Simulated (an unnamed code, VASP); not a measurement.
**Two plane-wave programs on SiO2**

```xyz
12
Lattice="5.5040 -0.0924 -0.0263 -0.0923 5.5088 0.0300 -2.7331 -2.6786 5.6156" Properties=species:S:1:pos:R:3 pbc="T T T"
Si    4.8184    1.1666    1.4208
Si   -1.5703    2.1435    4.1984
Si    1.2924   -1.8729    4.1855
Si    0.8092    4.0312    1.4335
O     3.9426    1.1772    2.7958
O     4.0577    1.5721    0.0195
O    -0.2314   -0.3025    1.3345
O     0.4381    2.4381    1.5912
O     2.3702    2.4982    4.2901
O    -0.3942    3.2706    4.0530
O    -1.1585    1.3847    5.5989
O     1.6978   -1.0798    2.7946
```

Change from the starting cell: cell x1, atoms moved at random (sigma 0.05 Å) and cell strained at random (1.5 %), then relaxed without symmetry.

Alike in both runs: functional PBE; k mesh 4 × 4 × 4; occupations gaussian, width 0.1 eV; no spin polarisation.

The unnamed code relaxed the structure, and its values are those at the end. VASP's run is a single point on that final structure, the one shown.

|  | VASP | unnamed code |
| --- | --- | --- |
| version | VASP 6.6.1 | unnamed code |
| potentials or method | VASP PAW PBE potentials, release 64 (Si, O), cutoff 520 eV | scalar-relativistic, plane waves, PAW |
| valence electrons in the cell | 64 | 64 |

```tsv
	VASP	unnamed code	unnamed code less VASP
gap on the k mesh at the Fermi level (eV)	4.99	4.99	0.000
least direct gap on the mesh (eV)	4.99	4.99	0.000
pressure (GPa)	0.0	-0.2	-0.14
rms of the force components (eV/Å)	0.011	0.005	-0.0058
```

Cost of the runs:

- unnamed code: 93 s of wall time on 1 thread of an Intel Xeon 6975P-C (Granite Rapids), started by `dft run input.yaml --threads 1 --pin off --max-ram 2560MiB --backend cpu --events-out ev --progress --plain --runs-dir out`.

Each run was timed once on a host shared with other jobs, which can slow it. The unnamed code's time covers its whole relaxation, of 8 steps. The unnamed code was a development build.
